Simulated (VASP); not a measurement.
# Zr3O in VASP: single point with PBE

Aim: the single point of Zr3O with PBE.

All numbers are computed with VASP 6.6.1; they aren't measurements. Logs are shortened: lines on timing, memory, paths and dates and some standing lists are left out, and cuts for length are marked.

## Step 1: The cell of the first run

The cell holds a disordered packing, 16 atoms: a = 7.824 Å, b = 6.499 Å, c = 6.237 Å, α = 81.36°, β = 96.92°, γ = 94.30°.

## Step 2: Single point, PBE

INCAR

```
ALGO = Normal
EDIFF = 1E-6
ENCUT = 520
GGA = PE
ISIF = 2
ISMEAR = -1
LASPH = True
LCHARG = True
LELF = True
LREAL = Auto
LVHAR = True
LWAVE = False
NBANDS = 98
NELM = 100
PREC = Accurate
SIGMA = 0.1
```

KPOINTS

```
Automatic mesh
0
Gamma
  3 3 3
  0 0.5 0.5
```

POSCAR

```
Zr3O
1.0
    7.7450400000     -1.1018890000      0.1023070000
    0.4064980000      6.4104730000      0.9900880000
   -0.8343650000      0.0480450000      6.1806610000
O Zr
4 12
Direct
    0.1030310000      0.5602900000      0.2274890000
    0.9188440000      0.3933700000      0.5389370000
    0.9099070000      0.5727830000      0.3147330000
    0.2949980000      0.5274000000      0.7845150000
    0.8423300000      0.0831350000      0.7486640000
    0.2004680000      0.2142270000      0.6459150000
    0.3320030000      0.8388800000      0.9562650000
    0.2002360000      0.1452670000      0.1895860000
    0.8406940000      0.2168460000      0.2413530000
    0.6873530000      0.6591380000      0.7209710000
    0.0361910000      0.8177600000      0.5273610000
    0.0158850000      0.4682310000      0.8856870000
    0.5425460000      0.2455880000      0.8987310000
    0.3680180000      0.5983320000      0.4297910000
    0.6879710000      0.7937740000      0.2016510000
    0.4936470000      0.0222230000      0.5145810000
```

Potentials or basis: VASP PAW PBE potentials, release 64 (O, Zr_sv).

The run is started by

```sh
cat potpaw_PBE.64/O/POTCAR potpaw_PBE.64/Zr_sv/POTCAR > POTCAR
mpirun -np 1 vasp_std > vasp.out
```

OUTCAR:

```text
EDIFF = 1E-6
   ENCUT = 520
   GGA = PE
   ISIF = 2
   ISMEAR = -1
   LASPH = True
   LREAL = Auto
   NELM = 100
   PREC = Accurate

 ion  position               nearest neighbor table
   1  0.103  0.560  0.227-   3 1.68  14 2.31  12 2.31  11 2.81   8 2.91   9 2.92
   2  0.919  0.393  0.539-   3 1.68   5 2.31  12 2.31   9 2.32   6 2.54  11 2.83
   3  0.910  0.573  0.315-   1 1.68   2 1.68  15 2.31  11 2.31   9 2.43
   4  0.295  0.527  0.785-  14 2.32  12 2.33   6 2.36   7 2.41  13 2.72
   5  0.842  0.083  0.749-   2 2.31  10 2.95  13 2.95  12 2.95  16 2.96  11 2.97   6 2.98   9 3.15
                             9 3.32  15 3.44   8 3.72
   6  0.200  0.214  0.646-   4 2.36   2 2.54  12 2.94  16 2.95   8 2.95  11 2.95  13 2.95  14 2.95
                             5 2.98   7 3.04   8 3.35   9 3.55
   7  0.332  0.839  0.956-   4 2.41   8 2.95  13 3.01  15 3.02   6 3.04  14 3.12  16 3.20  11 3.33
                            12 3.36  10 3.64  16 3.89  14 3.89
   8  0.200  0.145  0.190-   1 2.91  12 2.95   6 2.95  16 2.95   7 2.95   9 2.95  11 3.08   6 3.35
                            13 3.38  14 3.59   5 3.72
   9  0.841  0.217  0.241-   2 2.32   3 2.43   1 2.92  15 2.95   8 2.95  12 2.96  13 2.96   5 3.15
                            11 3.29   5 3.32  16 3.44   6 3.55
  10  0.687  0.659  0.721-  12 2.94  14 2.94  16 2.95   5 2.95  13 2.95  11 3.16  15 3.23  15 3.25
                             7 3.64
  11  0.036  0.818  0.527-   3 2.31   1 2.81   2 2.83   6 2.95  12 2.95   5 2.97   8 3.08  10 3.16
                            15 3.20  14 3.22   9 3.29   7 3.33  16 3.73
  12  0.016  0.468  0.886-   1 2.31   2 2.31   4 2.33  10 2.94   6 2.94   8 2.95  11 2.95   5 2.95
                             9 2.96   7 3.36  13 3.88
  13  0.543  0.246  0.899-   4 2.72  10 2.95   6 2.95   5 2.95  16 2.96   9 2.96   7 3.01   8 3.38
                            15 3.44  14 3.63  12 3.88
  14  0.368  0.598  0.430-   1 2.31   4 2.32  10 2.94   6 2.95  16 2.96   7 3.12  15 3.12  11 3.22
                             8 3.59  13 3.63  16 3.89   7 3.89
  15  0.688  0.794  0.202-   3 2.31   9 2.95   7 3.02  14 3.12  16 3.20  11 3.20  10 3.23  10 3.25
                            13 3.44   5 3.44
  16  0.494  0.022  0.515-  10 2.95   6 2.95   8 2.95  13 2.96  14 2.96   5 2.96   7 3.20  15 3.20
                             9 3.44  11 3.73  14 3.89   7 3.89

  LATTYP: Found a triclinic cell.
 ALAT       =    17.7357892698
 B/A-ratio  =     0.9883494243
 C/A-ratio  =     1.1215627615
 COS(alpha) =     0.0013145918
 COS(beta)  =     0.6213451880
 COS(gamma) =     0.7827404413

  Lattice vectors:

 A1 = (   9.0072720000,  -7.6084520000, -13.2491030000)
 A2 = (  16.3244450000,  -2.2518230000,  -5.9760470000)
 A3 = (  -6.8893060000, -11.8151470000, -14.4438050000)

Analysis of symmetry for initial positions (statically):
=====================================================================
 Subroutine PRICEL returns:
 Original cell was already a primitive cell.

 Routine SETGRP: Setting up the symmetry group for a
 triclinic supercell.

 Subroutine GETGRP returns: Found  1 space group operations
 (whereof  1 operations were pure point group operations)
 out of a pool of  2 trial point group operations.

The static configuration has the point symmetry C_1 .

Analysis of symmetry for dynamics (positions and initial velocities):
=====================================================================
 Subroutine PRICEL returns:
 Original cell was already a primitive cell.

 Routine SETGRP: Setting up the symmetry group for a
 triclinic supercell.

 Subroutine GETGRP returns: Found  1 space group operations
 (whereof  1 operations were pure point group operations)
 out of a pool of  2 trial point group operations.

The dynamic configuration has the point symmetry C_1 .

 Subroutine INISYM returns: Found  1 space group operations
 (whereof  1 operations are pure point group operations),
 and found     1 'primitive' translations

----------------------------------------------------------------------------------------

                                     Primitive cell

  volume of cell :     310.7254

  direct lattice vectors                    reciprocal lattice vectors
     7.745040000 -1.101889000  0.102307000     0.127358090 -0.010744282  0.017276363
[... 50 lines left out ...]

 Generating k-lattice:

  Cartesian coordinates                     Fractional coordinates (reciprocal lattice)
     0.042452697 -0.003581427  0.005758788     0.333333333 -0.000000000  0.000000000
     0.007311191  0.051443955  0.000587086     0.000000000  0.333333333  0.000000000
    -0.001873898 -0.008181590  0.053742294    -0.000000000  0.000000000  0.333333333

  Length of vectors
     0.042990949  0.051964206  0.054393787

  Shift w.r.t. Gamma in fractional coordinates (k-lattice)
     0.000000000  0.500000000  0.500000000

 Subroutine IBZKPT returns following result:
 ===========================================

 Found     14 irreducible k-points:

 Following reciprocal coordinates:
            Coordinates               Weight
 -0.000000  0.166667  0.166667      2.000000
  0.333333  0.166667  0.166667      2.000000
 -0.333333  0.166667  0.166667      2.000000
 -0.000000  0.500000  0.166667      2.000000
  0.333333  0.500000  0.166667      2.000000
 -0.333333  0.500000  0.166667      2.000000
  0.000000 -0.166667  0.166667      2.000000
  0.333333 -0.166667  0.166667      2.000000
 -0.333333 -0.166667  0.166667      2.000000
  0.000000  0.166667  0.500000      2.000000
  0.333333  0.166667  0.500000      2.000000
 -0.333333  0.166667  0.500000      2.000000
 -0.000000  0.500000  0.500000      1.000000
  0.333333  0.500000  0.500000      2.000000
   k-points           NKPTS =     14   k-points in BZ     NKDIM =     14   number of bands    NBANDS=     98
   number of dos      NEDOS =    301   number of ions     NIONS =     16
   total plane-waves  NPLWV = 138240
   dimension x,y,z NGX =    60 NGY =   48 NGZ =   48
   dimension x,y,z NGXF=   120 NGYF=   96 NGZF=   96
   ions per type =               4  12
   NGX,Y,Z   is equivalent  to a cutoff of  12.75, 12.28, 12.79 a.u.
   NGXF,Y,Z  is equivalent  to a cutoff of  25.50, 24.56, 25.59 a.u.
 SYSTEM =  unknown system
   PREC   = accura    normal or accurate (medium, high low for compatibility)
   ISTART =      0    job   : 0-new  1-cont  2-samecut
   ICHARG =      2    charge: 1-file 2-atom 10-const
   ISPIN  =      1    spin polarized calculation?
   LNONCOLLINEAR =      F non collinear calculations
   LSORBIT =      F    spin-orbit coupling
   LASPH  =      T    aspherical Exc in radial PAW
   ENCUT  =  520.0 eV  38.22 Ry    6.18 a.u.  14.55 12.08 11.60*2*pi/ulx,y,z
   NELM   =    100;   NELMIN=  2; NELMDL= -5     # of ELM steps
   EDIFF  = 0.1E-05   stopping-criterion for ELM
   LREAL  =      T    real-space projection
   EDIFFG = 0.1E-04   stopping-criterion for IOM
   NSW    =      0    number of steps for IOM
   IBRION =     -1    ionic relax: 0-MD 1-quasi-New 2-CG
   NFREE  =      0    steps in history (QN), initial steepest desc. (CG)
   ISIF   =      2    stress and relaxation
   ISYM   =      2    0-nonsym 1-usesym 2-fastsym
   POTIM  = 0.5000    time-step for ionic-motion
   TEBEG  =    0.0;   TEEND  =   0.0 temperature during run
   PSTRESS=    0.0 pullay stress
   NELECT =     168.0000    total number of electrons
   NUPDOWN=      -1.0000    fix difference up-down
   EMIN   =  10.00;   EMAX   =-10.00  energy-range for DOS
   EFERMI =   0.00;   METHOD = LEGACY
   ISMEAR =    -1;   SIGMA  =   0.10  broadening in eV -4-tet -1-fermi 0-gaus
   EFERMI_NEDOS =   21; number of points for ismear=-14 and -15
   IALGO  =     38    algorithm
   IMIX   =      4    mixing-type and parameters
     AMIX     =   0.40;   BMIX     =  1.00
     AMIX_MAG =   1.60;   BMIX_MAG =  1.00
  volume/ion in A,a.u.               =      19.42       131.05
  Fermi-wavevector in a.u.,A,eV,Ry     =   1.333682  2.520294 24.200793  1.778708
  Thomas-Fermi vector in A             =   2.462522
   LORBIT       =      0    0 simple, 1 ext, 2 COOP (PROOUT), +10 PAW based schemes
   GGA     = PE    functional components
   LHFCALC =     F    Hartree Fock is set to
   AEXX    =    0.0000 exact exchange contribution
   IVDW    =     0    specifies the selected vdW correction
   LEPSILON=     F    determine dielectric tensor
   LRPA    =     F    only Hartree local field effects (RPA)
 non-spin polarized calculation
  energy-cutoff  :      520.00
  volume of cell :      310.73
 maximum number of plane-waves:      8390
 NGX is ok and might be reduce to    60
   NGX = 29   NGY = 25   NGZ = 23

 number of electron     167.9999995 magnetization

 Free energy of the ion-electron system (eV)
  ---------------------------------------------------
  ext. energy  EPLUGINS =         0.00000000
  ---------------------------------------------------
  free energy    TOTEN  =      -125.65321627 eV

  energy without entropy =     -125.11865936  energy(sigma->0) =     -125.38593782

 E-fermi :   8.4734     XC(G=0): -11.0029

 val. band max:        8.4520695764   @ k =  -0.0000   0.5000   0.1667
 cond. band min:       8.4768314578   @ k =  -0.3333   0.1667   0.5000
 fundamental gap:      0.0247618814
 Fermi energy:         8.4734348028

 k-point     1 :      -0.0000    0.1667    0.1667
  band No.  band energies     occupation
      1     -40.5886      2.00000
      2     -40.4928      2.00000
      3     -40.3935      2.00000
      4     -40.3782      2.00000
      5     -40.2797      2.00000
      6     -40.2220      2.00000
[... 1375 lines left out ...]
     95       9.7532      0.00001
     96       9.7975      0.00000
 [bands above 96 left out]

------------------------ aborting loop because EDIFF is reached ----------------------------------------

  FORCE on cell =-STRESS in cart. coord.  units (eV):
  Direction    XX          YY          ZZ          XY          YZ          ZX
  --------------------------------------------------------------------------------------
  -------------------------------------------------------------------------------------
  Total       14.3425071      3.7759777      3.9937054      5.0430502     -9.3602265     -6.9168143
  in kB       73.9535318     19.4698797     20.5925380     26.0032206    -48.2636544    -35.6648141
  external PRESSURE =      38.0053165 kB  Pullay stress =       0.0000000 kB

 VOLUME and BASIS-vectors are now :
 -----------------------------------------------------------------------------
  energy-cutoff  :      520.00
  volume of cell :      310.73
      direct lattice vectors                 reciprocal lattice vectors
     7.745040000 -1.101889000  0.102307000     0.127358090 -0.010744282  0.017276363
     0.406498000  6.410473000  0.990088000     0.021933572  0.154331864  0.001761257
    -0.834365000  0.048045000  6.180661000    -0.005621695 -0.024544771  0.161226883

 POSITION                                       TOTAL-FORCE (eV/Angst)
 -----------------------------------------------------------------------------------
      0.83593      3.48912      1.97131         6.120369     -1.483393     -2.515161
      6.82672      1.53512      3.81446         0.058169     -5.018118      6.131118
      7.01750      2.68431      2.60545        -4.911362      5.892497     -2.456794
      1.84459      3.09352      5.40117        -0.550413     -0.038762     -1.001304
      5.93301     -0.35925      4.79573         0.025516     -0.156214      0.716741
      1.10079      1.18344      4.22479        -0.922824      0.501799      0.303396
[... 8 lines left out ...]
      5.48278      4.34009      2.10263         0.938464     -1.086451     -0.467312
      3.40300     -0.37676      3.25296         0.119803      0.682874     -1.426272
 -----------------------------------------------------------------------------------
    total drift:                               -0.005907     -0.003680      0.005816

  FREE ENERGIE OF THE ION-ELECTRON SYSTEM (eV)
  ---------------------------------------------------
  free  energy   TOTEN  =      -125.6532162697 eV

  energy  without entropy=     -125.1186593620  energy(sigma->0) =     -125.38593782
```

Wall time 14 min (1 thread of Intel Xeon Platinum 8259CL at 2.50GHz (Skylake/Cascade Lake), shared host); peak memory 0.5 GiB.

Results:

```
Free energy            : -125.6532 eV
Pressure               : 3.8 GPa
Largest force          : 8.055 eV/Å
Band gap on the k mesh : zero (bands 84 and 85 overlap by 0.13 eV)
```

Forces on the atoms (eV/Å):
```
O    6.120 -1.483 -2.515
O    0.058 -5.018  6.131
O   -4.911  5.892 -2.457
O   -0.550 -0.039 -1.001
Zr   0.026 -0.156  0.717
Zr  -0.923  0.502  0.303
Zr  -0.162 -2.027 -1.258
Zr   0.135  0.680 -0.318
Zr   0.265  1.865  2.126
Zr  -0.156 -0.126 -0.053
Zr   0.299 -1.171 -1.853
Zr   0.596  1.709  0.903
Zr  -0.864  0.499  1.304
Zr  -0.990 -0.723 -0.135
Zr   0.938 -1.086 -0.467
Zr   0.120  0.683 -1.426
```
